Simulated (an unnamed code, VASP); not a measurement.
Two plane-wave programs on SrSn2O3

The input INCAR:

```
ALGO = Fast ; EDIFF = 1E-6
EDIFFG = -0.04 ; ENCUT = 600
GGA = PE ; IBRION = 2
ISIF = 3 ; ISMEAR = 0
LASPH = True ; LCHARG = False
LREAL = False ; LWAVE = False
NELM = 60 ; NSW = 90
PREC = Accurate ; SIGMA = 0.1
```

Contents of KPOINTS:

```
k-points
0
Gamma
  6 6 6
```

Contents of POSCAR:

```
SrSn2O3
1.0
   -2.4364864303      2.4364864303      4.6474200980
    2.4364864303     -2.4364864303      4.6474200980
    2.4364864303      2.4364864303     -4.6474200980
Sr Sn O
1 2 3
Direct
    0.0000000000      0.0000000000      0.0000000000
    0.7500000000      0.2500000000      0.5000000000
    0.2500000000      0.7500000000      0.5000000000
    0.5000000000      0.5000000000      0.0000000000
    0.5000000000      0.0000000000      0.5000000000
    0.0000000000      0.5000000000      0.5000000000
```

Input for the unnamed code:

```yaml
crystal:
  lattice:
    - [-2.4364864303, 2.4364864303, 4.647420098]
    - [2.4364864303, -2.4364864303, 4.647420098]
    - [2.4364864303, 2.4364864303, -4.647420098]
  atoms:
    - { symbol: Sr, position: [0.0, 0.0, 0.0] }
    - { symbol: Sn, position: [0.75, 0.25, 0.5] }
    - { symbol: Sn, position: [0.25, 0.75, 0.5] }
    - { symbol: O, position: [0.5, 0.5, 0.0] }
    - { symbol: O, position: [0.5, 0.0, 0.5] }
    - { symbol: O, position: [0.0, 0.5, 0.5] }
basis:
  ecutwfc: 420
kpoints:
  mp_grid: { grid: [6, 6, 6] }
hamiltonian:
  xc: pbe
scf:
  occupations: { method: gaussian, width: 0.1 }
  lower_state_search: "off"
output:
  forces: true
  stress: true
  eigenvalues: true
relax:
  adjacent_minimum: "off"
  f_tol: 0.04
  max_steps: 70
  cell: { stress_tol: 0.4 }
```

Alike in both runs: task relaxation of cell and atoms; functional PBE; k mesh 6 × 6 × 6; occupations gaussian, width 0.1 eV; no spin polarisation.

```csv
,VASP,unnamed code
version,VASP 6.6.1,unnamed code
potentials or method,"VASP PAW PBE potentials, release 64 (Sr_sv, Sn_d, O)","scalar-relativistic, plane waves, PAW"
plane-wave cutoff (eV),600,420
valence electrons in the cell,56,56
```

```csv
,VASP,unnamed code,unnamed code less VASP
"gap on the k mesh at the Fermi level, each at its own relaxed structure (eV)",none,none,-
relaxed volume (Å³/atom),18.28,18.25,-0.024
relaxed length of the cell vector where the two differ most in proportion (Å),5.787,5.795,+0.0076
```

A gap of «none» marks a metal or a gap that the smearing closes.

Run times:

- unnamed code: 53 s of wall time on 1 thread of an AMD EPYC (Zen 3), started by `dft run input.yaml --threads 1 --pin off --max-ram 2560MiB --backend cpu --events-out ev --progress --plain --runs-dir out`.

Each time is that of a single run on a host shared with other jobs, which can slow it. The unnamed code's time covers its whole relaxation, of 4 steps. The unnamed code was a development build.
